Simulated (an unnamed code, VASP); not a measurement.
# Ti in VASP and in the unnamed code

Contents of POSCAR:

```
Ti
1.0
   -1.6410000000      1.3948500000      1.6410000000
    1.6410000000     -1.3948500000      1.6410000000
    1.6410000000      1.3948500000     -1.6410000000
Ti
1
Direct
    0.0000000000      0.0000000000      0.0000000000
```

INCAR.step1

```
ALGO     = Normal         # electronic algorithm
EDIFF    = 1E-4           # SCF threshold, eV
ENCUT    = 520            # plane-wave cutoff, eV
GGA      = PE             # functional
ISMEAR   = 0              # smearing method
LASPH    = T              # aspherical terms in the spheres
LCHARG   = F              # write CHGCAR
LREAL    = F              # projectors in reciprocal space
LWAVE    = T              # write WAVECAR
NBANDS   = 12             # bands
NELM     = 100            # most SCF steps
PREC     = Accurate       # precision mode
SIGMA    = 0.15           # smearing width, eV
```

The input INCAR.step2:

```
ALGO     = Normal         # electronic algorithm
EDIFF    = 1E-6           # SCF threshold, eV
ENCUT    = 520            # plane-wave cutoff, eV
ISIF     = 2              # what is computed and relaxed
ISMEAR   = 0              # smearing method
ISTART   = 1            
LASPH    = T              # aspherical terms in the spheres
LCHARG   = F              # write CHGCAR
LMIXTAU  = T            
LREAL    = F              # projectors in reciprocal space
LWAVE    = F              # write WAVECAR
METAGGA  = R2SCAN         # meta-GGA
NBANDS   = 12             # bands
NELM     = 100            # most SCF steps
PREC     = Accurate       # precision mode
SIGMA    = 0.15           # smearing width, eV
```

KPOINTS

```
k-points
0
Gamma
  20 20 20
```

Input for the unnamed code:

```yaml
crystal:
  lattice:
    - [-1.641, 1.39485, 1.641]
    - [1.641, -1.39485, 1.641]
    - [1.641, 1.39485, -1.641]
  atoms:
    - { symbol: Ti, position: [0.0, 0.0, 0.0] }
basis:
  ecutwfc: 500
kpoints:
  mp_grid: { grid: [20, 20, 20] }
hamiltonian:
  xc: r2scan
scf:
  occupations: { method: gaussian, width: 0.15 }
output:
  forces: true
  stress: true
  eigenvalues: true
```

Change from the starting cell: strain -0.1500 x Voigt [0, 1, 0, 0, 0, 0], atoms carried along.

Alike in both runs: task single point; functional r2SCAN; k mesh 20 × 20 × 20; occupations gaussian, width 0.15 eV; no spin polarisation.

```csv
,VASP,unnamed code
version,VASP 6.6.1,unnamed code
potentials or method,"VASP PAW PBE potentials, release 64 (Ti_sv)","scalar-relativistic, plane waves, PAW"
plane-wave cutoff (eV),520,500
valence electrons in the cell,12,12
```

```csv
,VASP,unnamed code,unnamed code less VASP
gap on the k mesh at the Fermi level (eV),none,none,-
pressure (GPa),18.9,18.3,-0.53
"traceless stress, the component that is largest in VASP (GPa)",1.64,1.63,-0.010
```

VASP's potentials were made for PBE, not for r2SCAN. A gap of «none» marks a metal or a gap that the smearing closes.

Run times:

|  | VASP | unnamed code |
| --- | --- | --- |
| wall time | not given | 8.6 s |
| run on | 1 core | 1 thread |
| processor | Intel Xeon Platinum 8375C (Ice Lake) | AMD EPYC 7R43 (Zen 3) |
| launch command | `mpirun -np 1 vasp_std > vasp.out` | `dft run input.yaml --threads 1 --pin off --max-ram 2560MiB --backend cpu --events-out ev --progress --plain --runs-dir out` |

Each run was timed once on a host shared with other jobs, which can slow it. A time includes anything else that the run computed. The unnamed code was a development build.
